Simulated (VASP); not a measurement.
# DyAgH2 (I4_1/amd) in VASP: vibrations by perturbation theory with PBE

Aim: the vibrations by perturbation theory of DyAgH2 with PBE.

Program: VASP 6.6.1. These are calculated values, not measurements. Logs are shortened: lines on timing, memory, paths and dates and some standing lists are left out, and cuts for length are marked.

## (1) The cell of the first run

The structure is tetragonal, space group I4_1/amd (No. 141). Conventional cell: a = 4.342 Å, b = 4.342 Å, c = 11.081 Å, α = 90.00°, β = 90.00°, γ = 90.00°. Dy (site symmetry -4m2) has 6 H at 2.22 to 2.24 Å within 2.9 Å. Ag (site symmetry -4m2) has 4 H at 2.24 Å and 4 Dy at 3.07 Å within 3.1 Å. H (site symmetry 2mm) has 3 Dy at 2.22 to 2.24 Å and 2 Ag at 2.24 Å and 2 H at 2.74 Å within 2.9 Å.

## (2) Vibrations by perturbation theory, PBE

File INCAR:

```
SYSTEM = DyAgH2
ALGO = Normal
EDIFF = 1E-8
ENCUT = 500
GGA = PE
GGA_COMPAT = .False.
IBRION = 8
ISIF = 2
ISMEAR = 0
KPAR = 4
LASPH = .True.
LCHARG = .False.
LMAXMIX = 6
LREAL = .False.
LWAVE = .False.
NELM = 200
NSW = 1
PREC = Accurate
SIGMA = 0.1
```

File KPOINTS:

```
k-points
0
Gamma
  10 10 10
  0 0 0
```

File POSCAR:

```
DyAgH2
1.0
   -2.1711520515      2.1711520515      5.5404456591
    2.1711520515     -2.1711520515      5.5404456591
    2.1711520515      2.1711520515     -5.5404456591
Dy Ag H
2 2 4
Direct
    0.0000000000      0.0000000000      0.0000000000
    0.7500000000      0.2500000000      0.5000000000
    0.5000000000      0.5000000000      0.0000000000
    0.2500000000      0.7500000000      0.5000000000
    0.2003069651      0.2003069651      0.0000000000
    0.7996930349      0.7996930349      0.0000000000
    0.5496930349      0.0496930349      0.5000000000
    0.9503069651      0.4503069651      0.5000000000
```

Potentials or basis: VASP PAW PBE potentials, release 64 (Dy_3, Ag, H), 4f in core.

Run with:

```
$ cat potpaw_PBE.64/Dy_3/POTCAR potpaw_PBE.64/Ag/POTCAR potpaw_PBE.64/H/POTCAR > POTCAR
$ mpirun -np 4 vasp_std > vasp.out
```

OUTCAR:

```text
SYSTEM = DyAgH2
   EDIFF = 1E-8
   ENCUT = 500
   GGA = PE
   IBRION = 8
   ISIF = 2
   ISMEAR = 0
   LASPH = .True.
   LREAL = .False.
   NELM = 200
   NSW = 1
   PREC = Accurate

 ion  position               nearest neighbor table
   1  0.000  0.000  0.000-   5 2.22   6 2.22   7 2.24   8 2.24   7 2.24   8 2.24   3 3.07   3 3.07
                             3 3.07   3 3.07   4 3.52   4 3.52   4 3.52   2 3.52   2 3.52   2 3.52
   2  0.750  0.250  0.500-   7 2.22   8 2.22   6 2.24   5 2.24   6 2.24   5 2.24   4 3.07   4 3.07
                             4 3.07   4 3.07   3 3.52   3 3.52   3 3.52   3 3.52   1 3.52   1 3.52
   3  0.500  0.500  0.000-   7 2.24   8 2.24   7 2.24   8 2.24   1 3.07   1 3.07   1 3.07   1 3.07
                             4 3.52   2 3.52   2 3.52   4 3.52   4 3.52   2 3.52   4 3.52   2 3.52
   4  0.250  0.750  0.500-   6 2.24   5 2.24   6 2.24   5 2.24   2 3.07   2 3.07   2 3.07   2 3.07
                             3 3.52   1 3.52   1 3.52   1 3.52   3 3.52   3 3.52   3 3.52   1 3.52
   5  0.200  0.200  0.000-   1 2.22   4 2.24   2 2.24   2 2.24   4 2.24
   6  0.800  0.800  0.000-   1 2.22   2 2.24   4 2.24   2 2.24   4 2.24
   7  0.550  0.050  0.500-   2 2.22   1 2.24   3 2.24   3 2.24   1 2.24
   8  0.950  0.450  0.500-   2 2.22   1 2.24   3 2.24   1 2.24   3 2.24

  LATTYP: Found a body centered tetragonal cell.
 ALAT       =     4.3423041030
 C/A-ratio  =     2.5518459913

  Lattice vectors:

 A1 = (  -2.1711520515,   2.1711520515,   5.5404456591)
 A2 = (   2.1711520515,  -2.1711520515,   5.5404456591)
 A3 = (   2.1711520515,   2.1711520515,  -5.5404456591)

Analysis of symmetry for initial positions (statically):
=====================================================================
 Subroutine PRICEL returns:
 Original cell was already a primitive cell.

 Routine SETGRP: Setting up the symmetry group for a
 body centered tetragonal supercell.

 Subroutine GETGRP returns: Found 16 space group operations
 (whereof  8 operations were pure point group operations)
 out of a pool of 16 trial point group operations.

The static configuration has the point symmetry D_2d.
[... 970 lines left out ...]
     0.00000  0.00000 -5.32760

 INTERNAL STRAIN TENSOR FOR ION    8 for displacements in x,y,z  (eV/Angst):
          X           Y           Z          XY          YZ          ZX
  --------------------------------------------------------------------------------
  x     0.00000     0.00000     0.00000     0.00000     0.00000     1.17593
  y     0.00000     0.00000     0.00000     0.00000     0.14035     0.00000
  z     3.49628    -1.02060    -5.32760     0.00000     0.00000     0.00000

 SECOND DERIVATIVES (NOT SYMMETRIZED)
 ------------------------------------
               1X          1Y          1Z          2X          2Y          2Z          3X          3Y          3Z          4X          4Y          4Z          5X          5Y          5Z          6X          6Y          6Z          7X          7Y          7Z          8X          8Y          8Z
  1X    -7.726962    0.000000    0.000000    0.459038    0.000000    0.000000    2.579935    0.000000    0.000000    0.558117    0.000000    0.000000    0.024013    0.000000    0.000000    0.059997    0.000000    0.000000   -0.083943    0.000000    0.000000    4.129806    0.000000    0.000000
  1Y     0.000000   -7.726962    0.000000    0.000000    0.459038    0.000000    0.000000    2.579935    0.000000    0.000000    0.558117    0.000000    0.000000    0.059997    0.000000    0.000000    0.024013    0.000000    0.000000    4.129806    0.000000    0.000000   -0.083943    0.000000
  1Z     0.000000    0.000000   -9.567044    0.000000    0.000000    2.248721    0.000000    0.000000   -0.295259    0.000000    0.000000    0.680981    0.000000    0.000000    2.532229    0.000000    0.000000    2.532229    0.000000    0.000000    0.934072   -0.000000    0.000000    0.934072
  2X     0.459038    0.000000    0.000000   -7.726962    0.000000    0.000000    0.558117    0.000000    0.000000    2.579935    0.000000    0.000000   -0.083943    0.000000    0.000000    4.129806    0.000000    0.000000    0.024013    0.000000    0.000000    0.059997    0.000000    0.000000
  2Y     0.000000    0.459038    0.000000    0.000000   -7.726962    0.000000    0.000000    0.558117    0.000000    0.000000    2.579935    0.000000    0.000000    4.129806    0.000000    0.000000   -0.083943    0.000000    0.000000    0.059997    0.000000    0.000000    0.024013    0.000000
  2Z     0.000000    0.000000    2.248721    0.000000    0.000000   -9.567044    0.000000    0.000000    0.680981    0.000000    0.000000   -0.295259    0.000000    0.000000    0.934072   -0.000000    0.000000    0.934072    0.000000    0.000000    2.532229    0.000000    0.000000    2.532229
  3X     2.578490    0.000000    0.000000    0.556424    0.000000    0.000000   -3.386273    0.000000    0.000000   -0.064369    0.000000    0.000000    0.018336    0.000000    0.000000    0.108980    0.000000    0.000000    0.204115    0.000000    0.000000   -0.015703    0.000000    0.000000
  3Y     0.000000    2.578490    0.000000    0.000000    0.556424    0.000000    0.000000   -3.386273    0.000000    0.000000   -0.064369    0.000000    0.000000    0.108980    0.000000    0.000000    0.018336    0.000000    0.000000   -0.015703    0.000000    0.000000    0.204115    0.000000
  3Z     0.000000    0.000000   -0.295543    0.000000    0.000000    0.682391    0.000000    0.000000   -0.487242    0.000000    0.000000   -0.170865    0.000000    0.000000    0.230935    0.000000    0.000000    0.230935    0.000000    0.000000   -0.095305    0.000000    0.000000   -0.095305
  4X     0.556424    0.000000    0.000000    2.578490    0.000000    0.000000   -0.064369    0.000000    0.000000   -3.386273    0.000000    0.000000    0.204115    0.000000    0.000000   -0.015703    0.000000    0.000000    0.018336    0.000000    0.000000    0.108980    0.000000    0.000000
  4Y     0.000000    0.556424    0.000000    0.000000    2.578490    0.000000    0.000000   -0.064369    0.000000    0.000000   -3.386273    0.000000    0.000000   -0.015703    0.000000    0.000000    0.204115    0.000000    0.000000    0.108980    0.000000    0.000000    0.018336    0.000000
  4Z     0.000000    0.000000    0.682391    0.000000    0.000000   -0.295543    0.000000    0.000000   -0.170865    0.000000    0.000000   -0.487242    0.000000    0.000000   -0.095305    0.000000    0.000000   -0.095305    0.000000    0.000000    0.230935    0.000000    0.000000    0.230935
  5X     0.026807    0.000000    0.000000   -0.083805    0.000000    0.000000    0.018575    0.000000    0.000000    0.205085    0.000000    0.000000   -0.240868    0.000000    0.000000    0.050306    0.000000    0.000000    0.039226    0.000000    0.000000   -0.015325    0.000000    0.000000
  5Y     0.000000    0.060466    0.000000    0.000000    4.129330    0.000000    0.000000    0.109872    0.000000    0.000000   -0.014470    0.000000    0.000000   -4.625421    0.000000    0.000000    0.050306    0.000000    0.000000    0.305289    0.000000    0.000000   -0.015371    0.000000
  5Z     0.000000    0.000000    2.532106    0.000000    0.000000    0.934400    0.000000    0.000000    0.232135    0.000000    0.000000   -0.096137    0.000000    0.000000   -3.920694    0.000000    0.000000    0.424530    0.000000    0.000000   -0.020389    0.000000    0.000000   -0.085951
  6X     0.060466    0.000000    0.000000    4.129330    0.000000    0.000000    0.109872    0.000000    0.000000   -0.014470    0.000000    0.000000    0.050306    0.000000    0.000000   -4.625421    0.000000    0.000000   -0.015371    0.000000    0.000000    0.305289    0.000000    0.000000
  6Y     0.000000    0.026807    0.000000    0.000000   -0.083805    0.000000    0.000000    0.018575    0.000000    0.000000    0.205085    0.000000    0.000000    0.050306    0.000000    0.000000   -0.240868    0.000000    0.000000   -0.015325    0.000000    0.000000    0.039226    0.000000
  6Z     0.000000    0.000000    2.532106    0.000000   -0.000000    0.934400    0.000000    0.000000    0.232135    0.000000    0.000000   -0.096137   -0.000000    0.000000    0.424530    0.000000    0.000000   -3.920694    0.000000    0.000000   -0.085951   -0.000000    0.000000   -0.020389
  7X    -0.083805    0.000000    0.000000    0.026807    0.000000    0.000000    0.205085    0.000000    0.000000    0.018575    0.000000    0.000000    0.039226    0.000000    0.000000   -0.015325    0.000000    0.000000   -0.240868    0.000000    0.000000    0.050306    0.000000    0.000000
  7Y     0.000000    4.129330    0.000000    0.000000    0.060466    0.000000    0.000000   -0.014470    0.000000    0.000000    0.109872    0.000000    0.000000    0.305289    0.000000    0.000000   -0.015371    0.000000    0.000000   -4.625421    0.000000    0.000000    0.050306    0.000000
  7Z     0.000000    0.000000    0.934400    0.000000    0.000000    2.532106    0.000000    0.000000   -0.096137    0.000000    0.000000    0.232135    0.000000    0.000000   -0.020389    0.000000    0.000000   -0.085951    0.000000    0.000000   -3.920694    0.000000    0.000000    0.424530
  8X     4.129330    0.000000    0.000000    0.060466    0.000000    0.000000   -0.014470    0.000000    0.000000    0.109872    0.000000    0.000000   -0.015371    0.000000    0.000000    0.305289    0.000000    0.000000    0.050306    0.000000    0.000000   -4.625421    0.000000    0.000000
  8Y     0.000000   -0.083805    0.000000    0.000000    0.026807    0.000000    0.000000    0.205085    0.000000    0.000000    0.018575    0.000000    0.000000   -0.015325    0.000000    0.000000    0.039226    0.000000    0.000000    0.050306    0.000000    0.000000   -0.240868    0.000000
  8Z     0.000000   -0.000000    0.934400    0.000000    0.000000    2.532106    0.000000    0.000000   -0.096137    0.000000    0.000000    0.232135    0.000000    0.000000   -0.085951   -0.000000    0.000000   -0.020389   -0.000000    0.000000    0.424530    0.000000    0.000000   -3.920694

 Eigenvectors and eigenvalues of the dynamical matrix
 ----------------------------------------------------

   1 f  =   34.790587 THz   218.595704 2PiTHz 1160.489060 cm-1   143.882241 meV
             X         Y         Z           dx          dy          dz
      0.000000  0.000000  0.000000     0.009545   -0.044966    0.000000
      0.000000  2.171152  2.770223    -0.009545    0.044966   -0.000000
      0.000000  0.000000  5.540446    -0.000394    0.001856   -0.000000
      2.171152  0.000000  2.770223     0.000394   -0.001856   -0.000000
      0.000000  0.000000  2.219580    -0.002078   -0.690158    0.000000
      0.000000  0.000000  8.861312     0.146508    0.009787   -0.000000
      0.000000  2.171152  0.550643     0.002078    0.690158    0.000000
      0.000000  2.171152  4.989803    -0.146508   -0.009787   -0.000000
[... 243 lines left out ...]
  24 f/i=    0.004486 THz     0.028183 2PiTHz    0.149622 cm-1     0.018551 meV
             X         Y         Z           dx          dy          dz
      0.000000  0.000000  0.000000    -0.033134    0.545133    0.000000
      0.000000  2.171152  2.770223    -0.033134    0.545133    0.000000
      0.000000  0.000000  5.540446    -0.027003    0.444263    0.000000
      2.171152  0.000000  2.770223    -0.027003    0.444263    0.000000
      0.000000  0.000000  2.219580    -0.002573    0.042750    0.000000
      0.000000  0.000000  8.861312    -0.002598    0.042330    0.000000
      0.000000  2.171152  0.550643    -0.002573    0.042750    0.000000
      0.000000  2.171152  4.989803    -0.002598    0.042330    0.000000

--------------------------------------------------------------------------------------------------------

 ELASTIC MODULI CONTR FROM IONIC RELAXATION (kBar)
 Direction    XX          YY          ZZ          XY          YZ          ZX
 --------------------------------------------------------------------------------
 XX        -249.7916    207.1701     91.7203      0.0000      0.0000      0.0000
 YY         207.1701   -249.7916     91.7203      0.0000     -0.0000     -0.0000
 ZZ          91.7203     91.7203   -394.7593      0.0000      0.0000     -0.0000
 XY           0.0000      0.0000      0.0000      0.0000      0.0000      0.0000
 YZ           0.0000     -0.0000      0.0000      0.0000    -87.6379     -0.0000
 ZX           0.0000     -0.0000     -0.0000      0.0000     -0.0000    -82.6881
 --------------------------------------------------------------------------------
```

It took 24 min on 4 MPI ranks of Intel Xeon 6975P-C (Granite Rapids), shared host; peak memory 1.7 GiB.

What came out:

- Highest phonon frequency at Γ: 1160 cm⁻¹

Phonon frequencies in cm⁻¹ (negative: imaginary):
```
              q point                                                                                  frequencies
(0.000, 0.000, 0.000)  0 0 0 23 52 65 65 109 109 115 115 132 236 236 276 276 962 995 1079 1087 1087 1095 1160 1160
```

Caveat: spin-orbit coupling is left out, which moves the levels of the heavy elements; the 4f electrons are frozen in the core, so they carry no moment and show no levels. Spin polarisation is off, so any magnetic state and its effect on volume and gap are missing.
